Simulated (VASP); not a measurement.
# P (Cmmm) in VASP: single point with PBE

Aim: the single point of P with PBE.

All numbers are computed with VASP 6.6.1; they aren't measurements. Logs are shortened: lines on timing, memory, paths and dates and some standing lists are left out, and cuts for length are marked.

**1. The cell of the first run**

Symmetry: Cmmm, No. 65, orthorhombic system. Conventional cell: a = 3.435 Å, b = 3.445 Å, c = 2.466 Å, α = 90.00°, β = 90.00°, γ = 90.00°. P (site symmetry mmm) has 6 P at 2.43 to 2.47 Å within 3.2 Å.

The cell was generated, and may not be a known phase.

**2. Single point, PBE**

Contents of INCAR:

```
SYSTEM = P
PREC     = Accurate       ! precision mode
ENCUT    = 520            ! plane-wave cutoff, eV
EDIFF    = 1E-6           ! SCF threshold, eV
ISMEAR   = 0              ! smearing method
SIGMA    = 0.1            ! smearing width, eV
LREAL    = .FALSE.        ! projectors in reciprocal space
LASPH    = .TRUE.         ! aspherical terms in the spheres
NELM     = 80             ! most SCF steps
ALGO     = Normal         ! electronic algorithm
ISIF     = 2              ! what is computed and relaxed
LWAVE    = .FALSE.        ! write WAVECAR
LCHARG   = .FALSE.        ! write CHGCAR
GGA      = PE             ! functional
NBANDS   = 18             ! bands
```

Contents of KPOINTS:

```
regular mesh
0
G
  6 6 6
  0 0 0
```

Contents of POSCAR:

```
P
1.0
    2.4662186443     -3.4350583146      0.0000000000
    2.4662186443      3.4350583146      0.0000000000
    0.0000000000      0.0000000000      3.4447349004
P
4
Direct
    0.7500000000      0.2500000000      0.5000058652
    0.2500000000      0.7500000000      0.4999941348
    0.0000000000      0.0000000000      0.0000000000
    0.5000000000      0.5000000000      0.0000000000
```

Potentials or basis: VASP PAW PBE potentials, release 64 (P).

Launch:

```sh
$ cat potpaw_PBE.64/P/POTCAR > POTCAR
$ mpirun -np 1 vasp_std > vasp.out
```

OUTCAR:

```text
SYSTEM = P
   PREC = Accurate
   ENCUT = 520
   EDIFF = 1E-6
   ISMEAR = 0
   LREAL = .FALSE.
   LASPH = .TRUE.
   NELM = 80
   ISIF = 2
   GGA = PE

 ion  position               nearest neighbor table
   1  0.750  0.250  0.500-   3 2.43   4 2.43   3 2.43   4 2.43   2 2.47   2 2.47
   2  0.250  0.750  0.500-   3 2.43   4 2.43   3 2.43   4 2.43   1 2.47   1 2.47
   3  0.000  0.000  0.000-   1 2.43   2 2.43   1 2.43   2 2.43   4 2.47   4 2.47
   4  0.500  0.500  0.000-   1 2.43   2 2.43   1 2.43   2 2.43   3 2.47   3 2.47

  LATTYP: Found a base centered orthorhombic cell.
 ALAT       =     4.9324372886
 B/A-ratio  =     1.3928441919
 C/A-ratio  =     0.6983839224

  Lattice vectors:

 A1 = (   2.4662186443,  -3.4350583146,   0.0000000000)
 A2 = (   2.4662186443,   3.4350583146,   0.0000000000)
 A3 = (   0.0000000000,   0.0000000000,   3.4447349004)

Analysis of symmetry for initial positions (statically):
=====================================================================
 Subroutine PRICEL returns:
 Original cell was already a primitive cell.

 Routine SETGRP: Setting up the symmetry group for a
 base centered orthorhombic supercell.

 Subroutine GETGRP returns: Found  8 space group operations
 (whereof  4 operations were pure point group operations)
 out of a pool of  8 trial point group operations.

The static configuration has the point symmetry C_2h.
 The point group associated with its full space group is D_2h.

Analysis of symmetry for dynamics (positions and initial velocities):
=====================================================================
 Subroutine PRICEL returns:
 Original cell was already a primitive cell.

 Routine SETGRP: Setting up the symmetry group for a
 base centered orthorhombic supercell.

 Subroutine GETGRP returns: Found  8 space group operations
 (whereof  4 operations were pure point group operations)
 out of a pool of  8 trial point group operations.

The dynamic configuration has the point symmetry C_2h.
 The point group associated with its full space group is D_2h.

 Subroutine INISYM returns: Found  8 space group operations
 (whereof  4 operations are pure point group operations),
 and found     1 'primitive' translations

----------------------------------------------------------------------------------------

                                     Primitive cell

  volume of cell :      58.3649

  direct lattice vectors                    reciprocal lattice vectors
     2.466218644 -3.435058315  0.000000000     0.202739526 -0.145557936  0.000000000
     2.466218644  3.435058315  0.000000000     0.202739526  0.145557936  0.000000000
     0.000000000  0.000000000  3.444734900     0.000000000  0.000000000  0.290298101

  length of vectors
     4.228694837  4.228694837  3.444734900     0.249580505  0.249580505  0.290298101

  position of ions in fractional coordinates (direct lattice)
     0.750000000  0.250000000  0.500005865
     0.250000000  0.750000000  0.499994135
     0.000000000  0.000000000  0.000000000
     0.500000000  0.500000000  0.000000000

  ion indices of the primitive-cell ions
   primitive index   ion index
                 1           1
                 2           2
                 3           3
                 4           4

----------------------------------------------------------------------------------------

 KPOINTS: regular mesh

Automatic generation of k-mesh.
 Grid dimensions read from file:
 generate k-points for:    6    6    6

 Generating k-lattice:

  Cartesian coordinates                     Fractional coordinates (reciprocal lattice)
     0.033789921 -0.024259656  0.000000000     0.166666667 -0.000000000  0.000000000
     0.033789921  0.024259656  0.000000000    -0.000000000  0.166666667  0.000000000
     0.000000000  0.000000000  0.048383017     0.000000000  0.000000000  0.166666667

  Length of vectors
     0.041596751  0.041596751  0.048383017

  Shift w.r.t. Gamma in fractional coordinates (k-lattice)
     0.000000000  0.000000000  0.000000000

 Subroutine IBZKPT returns following result:
 ===========================================

 Found     52 irreducible k-points:

 Following reciprocal coordinates:
            Coordinates               Weight
  0.000000  0.000000  0.000000      1.000000
  0.166667  0.000000  0.000000      4.000000
  0.333333  0.000000  0.000000      4.000000
  0.500000  0.000000  0.000000      2.000000
  0.166667  0.166667  0.000000      2.000000
  0.333333  0.166667  0.000000      4.000000
[... 16 lines left out ...]
  0.333333  0.333333  0.166667      4.000000
  0.500000  0.333333  0.166667      8.000000
 [... further k-points ...]
   k-points           NKPTS =     52   k-points in BZ     NKDIM =     52   number of bands    NBANDS=     18
   number of dos      NEDOS =    301   number of ions     NIONS =      4
   total plane-waves  NPLWV =  28672
   dimension x,y,z NGX =    32 NGY =   32 NGZ =   28
   dimension x,y,z NGXF=    64 NGYF=   64 NGZF=   56
   ions per type =               4
   NGX,Y,Z   is equivalent  to a cutoff of  12.58, 12.58, 13.51 a.u.
   NGXF,Y,Z  is equivalent  to a cutoff of  25.16, 25.16, 27.03 a.u.
 SYSTEM =  P
   PREC   = accura    normal or accurate (medium, high low for compatibility)
   ISTART =      0    job   : 0-new  1-cont  2-samecut
   ICHARG =      2    charge: 1-file 2-atom 10-const
   ISPIN  =      1    spin polarized calculation?
   LNONCOLLINEAR =      F non collinear calculations
   LSORBIT =      F    spin-orbit coupling
   LASPH  =      T    aspherical Exc in radial PAW
   ENCUT  =  520.0 eV  38.22 Ry    6.18 a.u.   7.86  7.86  6.40*2*pi/ulx,y,z
   NELM   =     80;   NELMIN=  2; NELMDL= -5     # of ELM steps
   EDIFF  = 0.1E-05   stopping-criterion for ELM
   LREAL  =      F    real-space projection
   EDIFFG = 0.1E-04   stopping-criterion for IOM
   NSW    =      0    number of steps for IOM
   IBRION =     -1    ionic relax: 0-MD 1-quasi-New 2-CG
   NFREE  =      0    steps in history (QN), initial steepest desc. (CG)
   ISIF   =      2    stress and relaxation
   ISYM   =      2    0-nonsym 1-usesym 2-fastsym
   POTIM  = 0.5000    time-step for ionic-motion
   TEBEG  =    0.0;   TEEND  =   0.0 temperature during run
   PSTRESS=    0.0 pullay stress
   NELECT =      20.0000    total number of electrons
   NUPDOWN=      -1.0000    fix difference up-down
   EMIN   =  10.00;   EMAX   =-10.00  energy-range for DOS
   EFERMI =   0.00;   METHOD = LEGACY
   ISMEAR =     0;   SIGMA  =   0.10  broadening in eV -4-tet -1-fermi 0-gaus
   EFERMI_NEDOS =   21; number of points for ismear=-14 and -15
   IALGO  =     38    algorithm
   IMIX   =      4    mixing-type and parameters
     AMIX     =   0.40;   BMIX     =  1.00
     AMIX_MAG =   1.60;   BMIX_MAG =  1.00
  volume/ion in A,a.u.               =      14.59        98.47
  Fermi-wavevector in a.u.,A,eV,Ry     =   1.145604  2.164877 17.856386  1.312407
  Thomas-Fermi vector in A             =   2.282291
   LORBIT       =      0    0 simple, 1 ext, 2 COOP (PROOUT), +10 PAW based schemes
   GGA     = PE    functional components
   LHFCALC =     F    Hartree Fock is set to
   AEXX    =    0.0000 exact exchange contribution
   IVDW    =     0    specifies the selected vdW correction
   LEPSILON=     F    determine dielectric tensor
   LRPA    =     F    only Hartree local field effects (RPA)
 non-spin polarized calculation
 Gauss-broadening in eV      SIGMA  =   0.10
  energy-cutoff  :      520.00
  volume of cell :       58.36
 maximum number of plane-waves:      1596
   NGX = 15   NGY = 15   NGZ = 13

 number of electron      19.9999999 magnetization

 Free energy of the ion-electron system (eV)
  ---------------------------------------------------
  ext. energy  EPLUGINS =         0.00000000
  ---------------------------------------------------
  free energy    TOTEN  =       -21.05829315 eV

  energy without entropy =      -21.05120078  energy(sigma->0) =      -21.05474696

 E-fermi :   9.6384     XC(G=0): -11.2703

 val. band max:        9.6369764009   @ k =   0.3333   0.1667   0.3333
 cond. band min:       9.6816174676   @ k =   0.5000   0.3333   0.0000
 fundamental gap:      0.0446410667
 Fermi energy:         9.6384347549

 k-point     1 :       0.0000    0.0000    0.0000
  band No.  band energies     occupation
      1      -6.8689      2.00000
      2       0.1250      2.00000
      3       0.1250      2.00000
      4       2.3189      2.00000
      5       3.4998      2.00000
      6       3.4998      2.00000
[... 10 lines left out ...]
     17      16.3285      0.00000
     18      16.5377      0.00000

 k-point     2 :       0.1667    0.0000    0.0000
  band No.  band energies     occupation
      1      -6.6344      2.00000
      2      -1.4024      2.00000
      3       0.4465      2.00000
      4       1.8610      2.00000
      5       3.6992      2.00000
      6       4.5819      2.00000
[... 10 lines left out ...]
     17      16.7123      0.00000
     18      17.0645      0.00000

 k-point     3 :       0.3333    0.0000    0.0000
  band No.  band energies     occupation
      1      -5.9352      2.00000
      2      -3.2328      2.00000
      3       0.4252      2.00000
      4       1.1473      2.00000
      5       5.0393      2.00000
      6       5.2008      2.00000
[... 10 lines left out ...]
     17      15.6381      0.00000
     18      17.9103      0.00000

 k-point     4 :       0.5000    0.0000    0.0000
  band No.  band energies     occupation
      1      -4.7875      2.00000
      2      -4.7875      2.00000
      3       0.6352      2.00000
      4       0.6352      2.00000
      5       6.1974      2.00000
      6       6.1974      2.00000
[... 375 lines left out ...]
      4       2.3925      2.00000
      5       2.4979      2.00000
      6       3.0938      2.00000
[... 10 lines left out ...]
     17      15.8780      0.00000
     18      16.8701      0.00000

 k-point    23 :       0.3333    0.3333    0.1667
  band No.  band energies     occupation
      1      -4.1860      2.00000
      2      -3.1485      2.00000
      3      -3.1485      2.00000
      4       2.8693      2.00000
      5       4.2059      2.00000
      6       5.1559      2.00000
[... 10 lines left out ...]
     17      15.4398      0.00000
     18      16.9920      0.00000

 k-point    24 :       0.5000    0.3333    0.1667
  band No.  band energies     occupation
      1      -4.4383      2.00000
      2      -2.9861      2.00000
      3      -2.6516      2.00000
      4       2.2866      2.00000
      5       3.9623      2.00000
      6       3.9945      2.00000
[... 10 lines left out ...]
     17      15.6683      0.00000
     18      16.4080      0.00000

 [... further k-points ...]

------------------------ aborting loop because EDIFF is reached ----------------------------------------

  FORCE on cell =-STRESS in cart. coord.  units (eV):
  Direction    XX          YY          ZZ          XY          YZ          ZX
  --------------------------------------------------------------------------------------
  -------------------------------------------------------------------------------------
  Total       -0.1286663     -0.2455069     -0.1381397      0.0000000     -0.0000000      0.0000000
  in kB       -3.5320272     -6.7394235     -3.7920818      0.0000000     -0.0000000      0.0000000
  external PRESSURE =      -4.6878442 kB  Pullay stress =       0.0000000 kB

 VOLUME and BASIS-vectors are now :
 -----------------------------------------------------------------------------
  energy-cutoff  :      520.00
  volume of cell :       58.36
      direct lattice vectors                 reciprocal lattice vectors
     2.466218644 -3.435058315  0.000000000     0.202739526 -0.145557936  0.000000000
     2.466218644  3.435058315  0.000000000     0.202739526  0.145557936  0.000000000
     0.000000000  0.000000000  3.444734900     0.000000000  0.000000000  0.290298101

 POSITION                                       TOTAL-FORCE (eV/Angst)
 -----------------------------------------------------------------------------------
      2.46622     -1.71753      1.72239         0.000000     -0.000000     -0.000200
      2.46622      1.71753      1.72235        -0.000000     -0.000000      0.000200
      0.00000      0.00000      0.00000         0.000000      0.000000      0.000000
      2.46622      0.00000      0.00000         0.000000     -0.000000      0.000000
 -----------------------------------------------------------------------------------
    total drift:                               -0.000000     -0.000000     -0.000000

  FREE ENERGIE OF THE ION-ELECTRON SYSTEM (eV)
  ---------------------------------------------------
  free  energy   TOTEN  =       -21.0582931468 eV

  energy  without entropy=      -21.0512007780  energy(sigma->0) =      -21.05474696
```

It took 25 s on 1 thread of Intel Xeon Platinum 8488C (Sapphire Rapids), shared host; peak memory 0.18 GiB.

What came out:

```yaml
Free_energy: -21.0583 eV
Pressure: -0.5 GPa
Band_gap_on_the_k_mesh: zero (bands 10 and 11 overlap by 3.06 eV)
```

Stress tensor (GPa, compression positive):
```
-0.35  0.00  0.00
 0.00 -0.67  0.00
 0.00  0.00 -0.38
```

The gap in the log of VASP goes by the Fermi energy; the results here count the filled bands.